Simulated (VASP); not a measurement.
Au2S, 6 atoms in the cell. The typed cell holds 6 atoms: a = 5.280 Å, b = 5.280 Å, c = 5.280 Å, α = 90.00°, β = 90.00°, γ = 90.00°. 

* Program: VASP 6.6.1
* Task: single point
* Functional: r2SCAN
* Potentials or basis: VASP PAW PBE potentials, release 64 (S, Au)
* Cutoff: 520 eV
* k mesh: 4 × 4 × 4
* Occupations: fermi-dirac, width 0.02 eV
* Spin: no spin polarisation
* Dipole correction: no
* Further INCAR settings: ALGO = Normal; EDIFF = 1e-06; NBANDS = 37

Potentials or basis: VASP PAW PBE potentials, release 64 (S, Au).

Launch:

```sh
$ cat potpaw_PBE.64/S/POTCAR potpaw_PBE.64/Au/POTCAR > POTCAR
$ cp INCAR.step1 INCAR
$ mpirun -np 1 vasp_std > vasp.out
$ cp INCAR.step2 INCAR
$ mpirun -np 1 vasp_std > vasp.out
```

Hardware: 1 thread of Intel Xeon 8259CL, on a shared host.

**Question.** Estimate the wall time of this run.

**Answer.** It took 14 min on 1 thread of Intel Xeon 8259CL, on a shared host, peak memory 0.35 GiB. Counts: k points 36.
